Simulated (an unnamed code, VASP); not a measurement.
## Two plane-wave programs on LiH

```
CELL_PARAMETERS angstrom
0.00000 2.00426 2.00426
2.00426 0.00000 2.00426
2.00426 2.00426 0.00000
ATOMIC_POSITIONS crystal
Li 0.00000 0.00000 0.00000
H 0.50000 0.50000 0.50000
```

Alike in both runs: functional PBE; k mesh 10 × 10 × 10; occupations gaussian, width 0.02 eV; no spin polarisation.

The unnamed code relaxed the structure, and its values are those at the end. VASP's run is a single point on that final structure, the one shown.

|  | VASP | unnamed code |
| --- | --- | --- |
| version | VASP 6.6.1 | unnamed code |
| potentials or method | VASP PAW PBE potentials, release 64 (Li_sv, H) | scalar-relativistic, plane waves, PAW |
| plane-wave cutoff (eV) | 750 | 420 |
| valence electrons in the cell | 4 | 4 |

|  | VASP | unnamed code | unnamed code less VASP |
| --- | --- | --- | --- |
| gap on the k mesh at the Fermi level (eV) | 2.98 | 2.99 | +0.004 |
| least direct gap on the mesh (eV) | 2.98 | 2.99 | +0.004 |
| pressure (GPa) | -0.2 | 0.0 | +0.20 |
